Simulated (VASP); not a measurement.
# BP (I-4m2) in VASP: relaxation of the atoms with r2SCAN

Aim: the relaxation of the atoms of BP with r2SCAN.

Everything below comes from runs of VASP 6.6.1. Logs are shortened: lines on timing, memory, paths and dates and some standing lists are left out, and cuts for length are marked.

### 1 The cell of the first run

It takes space group I-4m2 (No. 119, tetragonal). Conventional cell: a = 3.176 Å, b = 3.176 Å, c = 4.564 Å, α = 90.00°, β = 90.00°, γ = 90.00°. Within 2.6 Å of B (site symmetry -4m2) lie 4 P at 1.96 Å. Within 2.6 Å of P (site symmetry -4m2) lie 4 B at 1.96 Å.

### 2 Relaxation of the atoms, r2SCAN (strained cell)

Input file POSCAR:

```
BP
1.0
    0.0000000000      2.2455654459      2.2818574127
    2.2455654459      0.0000000000      2.2818574127
    2.2455654459      2.2455654459      0.0000000000
B P
1 1
Direct
    0.0000000000      0.0000000000      0.0000000000
    0.2500000000      0.2500000000      0.2500000000
```

Input file INCAR.step1:

```
SYSTEM = BP
PREC = Accurate
ENCUT = 500
ISMEAR = 0
SIGMA = 0.02
LREAL = .FALSE.
LASPH = .TRUE.
NELM = 120
GGA = PE
ALGO = Normal
EDIFF = 1E-5
LWAVE = .TRUE.
LCHARG = .FALSE.
GGA_COMPAT = .FALSE.
IBRION = 2
EDIFFG = -0.01
NELMIN = 4
NSW = 100
```

Input file INCAR.step2:

```
SYSTEM = BP
PREC = Accurate
ENCUT = 500
EDIFF = 1E-7
ISMEAR = 0
SIGMA = 0.02
LREAL = .FALSE.
LASPH = .TRUE.
NELM = 120
ALGO = Normal
ISIF = 2
LWAVE = .FALSE.
LCHARG = .FALSE.
METAGGA = R2SCAN
LMIXTAU = .TRUE.
IBRION = 2
NSW = 60
EDIFFG = -0.002
ISTART = 1
GGA_COMPAT = .FALSE.
NELMIN = 4
```

Input file KPOINTS:

```
Automatic mesh
0
G
  10 10 10
  0 0 0
```

Potentials or basis: VASP PAW PBE potentials, release 64 (B, P).

Launch:

```sh
> cat potpaw_PBE.64/B/POTCAR potpaw_PBE.64/P/POTCAR > POTCAR
> cp INCAR.step1 INCAR
> mpirun -np 1 vasp_std > vasp.out
> cp INCAR.step2 INCAR
> mpirun -np 1 vasp_std > vasp.out
```

OUTCAR:

```text
SYSTEM = BP
   PREC = Accurate
   ENCUT = 500
   EDIFF = 1E-7
   ISMEAR = 0
   LREAL = .FALSE.
   LASPH = .TRUE.
   NELM = 120
   ISIF = 2
   METAGGA = R2SCAN
   IBRION = 2
   NSW = 60
   EDIFFG = -0.002
   ISTART = 1
   NELMIN = 4

 ion  position               nearest neighbor table
   1  0.000  0.000  0.000-   2 1.96   2 1.96   2 1.96   2 1.96
   2  0.250  0.250  0.250-   1 1.96   1 1.96   1 1.96   1 1.96

  LATTYP: Found a body centered tetragonal cell.
 ALAT       =     3.1757091088
 C/A-ratio  =     1.4370695391

  Lattice vectors:

 A1 = (  -2.2455654459,   0.0000000000,   2.2818574127)
 A2 = (   2.2455654459,   0.0000000000,   2.2818574127)
 A3 = (   0.0000000000,   2.2455654459,  -2.2818574127)

Analysis of symmetry for initial positions (statically):
=====================================================================
 Subroutine PRICEL returns:
 Original cell was already a primitive cell.

 Routine SETGRP: Setting up the symmetry group for a
 body centered tetragonal supercell.

 Subroutine GETGRP returns: Found  8 space group operations
 (whereof  8 operations were pure point group operations)
 out of a pool of 16 trial point group operations.

The static configuration has the point symmetry D_2d.

Analysis of symmetry for dynamics (positions and initial velocities):
=====================================================================
 Subroutine PRICEL returns:
 Original cell was already a primitive cell.

 Routine SETGRP: Setting up the symmetry group for a
 body centered tetragonal supercell.

 Subroutine GETGRP returns: Found  8 space group operations
 (whereof  8 operations were pure point group operations)
 out of a pool of 16 trial point group operations.

The dynamic configuration has the point symmetry D_2d.

 Subroutine INISYM returns: Found  8 space group operations
 (whereof  8 operations are pure point group operations),
 and found     1 'primitive' translations

----------------------------------------------------------------------------------------

                                     Primitive cell

  volume of cell :      23.0128

  direct lattice vectors                    reciprocal lattice vectors
     0.000000000  2.245565446  2.281857413    -0.222661068  0.222661068  0.219119739
     2.245565446  0.000000000  2.281857413     0.222661068 -0.222661068  0.219119739
     2.245565446  2.245565446  0.000000000     0.222661068  0.222661068 -0.219119739

  length of vectors
     3.201474258  3.201474258  3.175709109     0.383626592  0.383626592  0.383626592

  position of ions in fractional coordinates (direct lattice)
     0.000000000  0.000000000  0.000000000
     0.250000000  0.250000000  0.250000000

  ion indices of the primitive-cell ions
   primitive index   ion index
                 1           1
                 2           2

----------------------------------------------------------------------------------------

 KPOINTS: Automatic mesh

Automatic generation of k-mesh.
 Grid dimensions read from file:
 generate k-points for:   10   10   10

 Generating k-lattice:

  Cartesian coordinates                     Fractional coordinates (reciprocal lattice)
    -0.022266107  0.022266107  0.021911974     0.100000000  0.000000000  0.000000000
     0.022266107 -0.022266107  0.021911974     0.000000000  0.100000000  0.000000000
     0.022266107  0.022266107 -0.021911974     0.000000000  0.000000000  0.100000000

  Length of vectors
     0.038362659  0.038362659  0.038362659

  Shift w.r.t. Gamma in fractional coordinates (k-lattice)
     0.000000000  0.000000000  0.000000000

 Subroutine IBZKPT returns following result:
 ===========================================

 Found    102 irreducible k-points:

 Following reciprocal coordinates:
            Coordinates               Weight
  0.000000  0.000000  0.000000      1.000000
  0.100000 -0.000000  0.000000      8.000000
  0.200000 -0.000000  0.000000      8.000000
  0.300000  0.000000  0.000000      8.000000
  0.400000  0.000000  0.000000      8.000000
  0.500000 -0.000000  0.000000      4.000000
[... 16 lines left out ...]
  0.300000  0.300000  0.000000      2.000000
  0.400000  0.300000  0.000000      8.000000
 [... further k-points ...]
   k-points           NKPTS =    102   k-points in BZ     NKDIM =    102   number of bands    NBANDS=      8
   number of dos      NEDOS =    301   number of ions     NIONS =      2
   total plane-waves  NPLWV =  13824
   dimension x,y,z NGX =    24 NGY =   24 NGZ =   24
   dimension x,y,z NGXF=    48 NGYF=   48 NGZF=   48
   ions per type =               1   1
   NGX,Y,Z   is equivalent  to a cutoff of  12.46, 12.46, 12.56 a.u.
   NGXF,Y,Z  is equivalent  to a cutoff of  24.93, 24.93, 25.13 a.u.
 SYSTEM =  BP
   PREC   = accura    normal or accurate (medium, high low for compatibility)
   ISTART =      1    job   : 0-new  1-cont  2-samecut
   ICHARG =      0    charge: 1-file 2-atom 10-const
   ISPIN  =      1    spin polarized calculation?
   LNONCOLLINEAR =      F non collinear calculations
   LSORBIT =      F    spin-orbit coupling
   LASPH  =      T    aspherical Exc in radial PAW
   ENCUT  =  500.0 eV  36.75 Ry    6.06 a.u.   5.84  5.84  5.79*2*pi/ulx,y,z
   NELM   =    120;   NELMIN=  4; NELMDL=  0     # of ELM steps
   EDIFF  = 0.1E-06   stopping-criterion for ELM
   LREAL  =      F    real-space projection
   EDIFFG = -.2E-02   stopping-criterion for IOM
   NSW    =     60    number of steps for IOM
   IBRION =      2    ionic relax: 0-MD 1-quasi-New 2-CG
   NFREE  =      1    steps in history (QN), initial steepest desc. (CG)
   ISIF   =      2    stress and relaxation
   ISYM   =      2    0-nonsym 1-usesym 2-fastsym
   POTIM  = 0.5000    time-step for ionic-motion
   TEBEG  =    0.0;   TEEND  =   0.0 temperature during run
   PSTRESS=    0.0 pullay stress
   NELECT =       8.0000    total number of electrons
   NUPDOWN=      -1.0000    fix difference up-down
   EMIN   =  10.00;   EMAX   =-10.00  energy-range for DOS
   EFERMI =   0.00;   METHOD = LEGACY
   ISMEAR =     0;   SIGMA  =   0.02  broadening in eV -4-tet -1-fermi 0-gaus
   EFERMI_NEDOS =   21; number of points for ismear=-14 and -15
   IALGO  =     38    algorithm
   IMIX   =      4    mixing-type and parameters
     AMIX     =   0.40;   BMIX     =  1.00
     AMIX_MAG =   1.60;   BMIX_MAG =  1.00
  volume/ion in A,a.u.               =      11.51        77.65
  Fermi-wavevector in a.u.,A,eV,Ry     =   1.151105  2.175273 18.028293  1.325042
  Thomas-Fermi vector in A             =   2.287765
   LORBIT       =      0    0 simple, 1 ext, 2 COOP (PROOUT), +10 PAW based schemes
   METAGGA = R2SCAN    functional components
   LHFCALC =     F    Hartree Fock is set to
   AEXX    =    0.0000 exact exchange contribution
   IVDW    =     0    specifies the selected vdW correction
   LEPSILON=     F    determine dielectric tensor
   LRPA    =     F    only Hartree local field effects (RPA)
 conjugate gradient relaxation of ions
 non-spin polarized calculation
 Gauss-broadening in eV      SIGMA  =   0.02
  energy-cutoff  :      500.00
  volume of cell :       23.01
 maximum number of plane-waves:       596
   NGX = 11   NGY = 11   NGZ = 11

 number of electron       8.0000001 magnetization

 Free energy of the ion-electron system (eV)
  ---------------------------------------------------
  ext. energy  EPLUGINS =         0.00000000
  ---------------------------------------------------
  free energy    TOTEN  =       -17.30545443 eV

  energy without entropy =      -17.30545443  energy(sigma->0) =      -17.30545443

 E-fermi :   7.7057     XC(G=0): -11.5697

 val. band max:        7.6281500714   @ k =   0.0000   0.0000   0.0000
 cond. band min:       8.9255222086   @ k =   0.4000   0.0000   0.4000
 fundamental gap:      1.2973721372
 Fermi energy:         7.7056644366

 k-point     1 :       0.0000    0.0000    0.0000
  band No.  band energies     occupation
      1      -8.8294      2.00000
      2       7.4562      2.00000
      3       7.6281      2.00000
      4       7.6282      2.00000
      5      11.2028      0.00000
      6      11.2028      0.00000
      7      11.3005      0.00000
      8      15.8197      0.00000

 k-point     2 :       0.1000   -0.0000    0.0000
  band No.  band energies     occupation
      1      -8.6377      2.00000
      2       6.1854      2.00000
      3       7.1957      2.00000
      4       7.3183      2.00000
      5      11.6458      0.00000
      6      11.6470      0.00000
      7      11.7972      0.00000
      8      16.3455      0.00000

 k-point     3 :       0.2000   -0.0000    0.0000
  band No.  band energies     occupation
      1      -8.0697      2.00000
      2       3.7021      2.00000
      3       6.5781      2.00000
      4       6.7340      2.00000
      5      11.9858      0.00000
      6      12.4457      0.00000
      7      12.4771      0.00000
      8      17.5495      0.00000

 k-point     4 :       0.3000    0.0000    0.0000
  band No.  band energies     occupation
      1      -7.1564      2.00000
      2       1.1943      2.00000
      3       6.0366      2.00000
      4       6.2262      2.00000
      5      11.9205      0.00000
      6      12.7685      0.00000
      7      12.8341      0.00000
      8      18.4677      0.00000

 k-point     5 :       0.4000    0.0000    0.0000
  band No.  band energies     occupation
      1      -6.0156      2.00000
      2      -0.9584      2.00000
      3       5.6916      2.00000
      4       5.9061      2.00000
      5      11.8024      0.00000
      6      12.6632      0.00000
      7      12.7735      0.00000
      8      18.6084      0.00000
[... 177 lines left out ...]
 k-point    22 :      -0.2000    0.2000    0.0000
  band No.  band energies     occupation
      1      -6.8270      2.00000
      2       1.9454      2.00000
      3       3.0523      2.00000
      4       6.3526      2.00000
      5      12.5904      0.00000
      6      13.2883      0.00000
      7      14.3423      0.00000
      8      16.6233      0.00000

 k-point    23 :       0.3000    0.3000    0.0000
  band No.  band energies     occupation
      1      -6.6209      2.00000
      2       2.3031      2.00000
      3       4.2252      2.00000
      4       4.2252      2.00000
      5       9.4361      0.00000
      6      11.8622      0.00000
      7      17.1497      0.00000
      8      17.1497      0.00000

 k-point    24 :       0.4000    0.3000    0.0000
  band No.  band energies     occupation
      1      -5.7507      2.00000
      2       0.9209      2.00000
      3       3.3046      2.00000
      4       3.9186      2.00000
      5       9.7428      0.00000
      6      11.6247      0.00000
      7      17.8223      0.00000
      8      17.8426      0.00000

 [... further k-points ...]
[... 5 lines left out ...]
  --------------------------------------------------------------------------------------
  -------------------------------------------------------------------------------------
  Total        0.5091836      0.5091836     -0.1798159      0.0000000      0.0000000      0.0000000
  in kB       35.4499026     35.4499026    -12.5189736      0.0000000      0.0000000      0.0000000
  external PRESSURE =      19.4602772 kB  Pullay stress =       0.0000000 kB

 VOLUME and BASIS-vectors are now :
 -----------------------------------------------------------------------------
  energy-cutoff  :      500.00
  volume of cell :       23.01
      direct lattice vectors                 reciprocal lattice vectors
     0.000000000  2.245565446  2.281857413    -0.222661068  0.222661068  0.219119739
     2.245565446  0.000000000  2.281857413     0.222661068 -0.222661068  0.219119739
     2.245565446  2.245565446  0.000000000     0.222661068  0.222661068 -0.219119739

 POSITION                                       TOTAL-FORCE (eV/Angst)
 -----------------------------------------------------------------------------------
      0.00000      0.00000      0.00000        -0.000000     -0.000000     -0.000000
      1.12278      1.12278      1.14093         0.000000      0.000000      0.000000
 -----------------------------------------------------------------------------------
    total drift:                                0.000000      0.000000      0.000000

  FREE ENERGIE OF THE ION-ELECTRON SYSTEM (eV)
  ---------------------------------------------------
  free  energy   TOTEN  =       -17.3054544335 eV

  energy  without entropy=      -17.3054544335  energy(sigma->0) =      -17.30545443

 reached required accuracy - stopping structural energy minimisation
```

Wall time 86 s (1 thread of Oxide Virtual Turin-like, shared host); peak memory 0.11 GiB.

Results:

| Quantity | Value |
| --- | --- |
| Free energy | -17.3055 eV |
| Pressure after relaxing | 1.9 GPa |
| Band gap on the k mesh | 1.30 eV (least direct gap 3.57 eV) |

Final structure:
```yaml
crystal:
  lattice:
    - [0.00000, 2.24557, 2.28186]
    - [2.24557, 0.00000, 2.28186]
    - [2.24557, 2.24557, 0.00000]
  atoms:
    - { symbol: B, position: [0.00000, 0.00000, 0.00000] }
    - { symbol: P, position: [0.25000, 0.25000, 0.25000] }
```

Caveat: the cell differs from its parent crystal (strained cell); the PAW data sets were made with another functional, which shifts forces and pressure a little. A k mesh can miss the band edges.
